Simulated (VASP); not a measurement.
Wanted: the native input for a VASP 6.6.1 run.

* Task: single point
* Functional: PBE
* Potentials or basis: VASP PAW PBE potentials, release 64 (Ti_sv, B)
* Cutoff: 500 eV
* k mesh: 18 × 18 × 14
* Occupations: gaussian, width 0.1 eV
* Spin: no spin polarisation
* Dipole correction: no
* Further INCAR settings: ALGO = Normal; EDIFF = 1e-06; NBANDS = 16

The structure of TiB2 lies in POSCAR:

```
TiB2
1.0
    3.0316995362      0.0000000000      0.0000000000
   -1.5158497681      2.6255288150      0.0000000000
    0.0000000000      0.0000000000      3.2241685497
Ti B
1 2
Direct
    0.0000000000      0.0000000000      0.0000000000
    0.3333333333      0.6666666667      0.5000000000
    0.6666666667      0.3333333333      0.5000000000
```

One way to write it, as run:

INCAR

```
ALGO = Normal ; EDIFF = 1E-6
ENCUT = 500 ; GGA = PE
GGA_COMPAT = False ; ISIF = 2
ISMEAR = 0 ; LASPH = True
LCHARG = False ; LREAL = False
LWAVE = False ; NBANDS = 16
NELM = 120 ; PREC = Accurate
SIGMA = 0.1
```

KPOINTS

```
k-points
0
Gamma
  18 18 14
```

Potentials or basis: VASP PAW PBE potentials, release 64 (Ti_sv, B).

The run is started by

```console
$ cat potpaw_PBE.64/Ti_sv/POTCAR potpaw_PBE.64/B/POTCAR > POTCAR
$ mpirun -np 1 vasp_std > vasp.out
```

Results of the run:

```yaml
Pressure: 0.3 GPa
Band_gap_on_the_k_mesh: zero (bands 9 and 10 overlap by 0.60 eV)
```

Run time: 78 s on 1 thread of Intel Xeon 8481C, with other jobs on the host, peak memory 0.23 GiB.
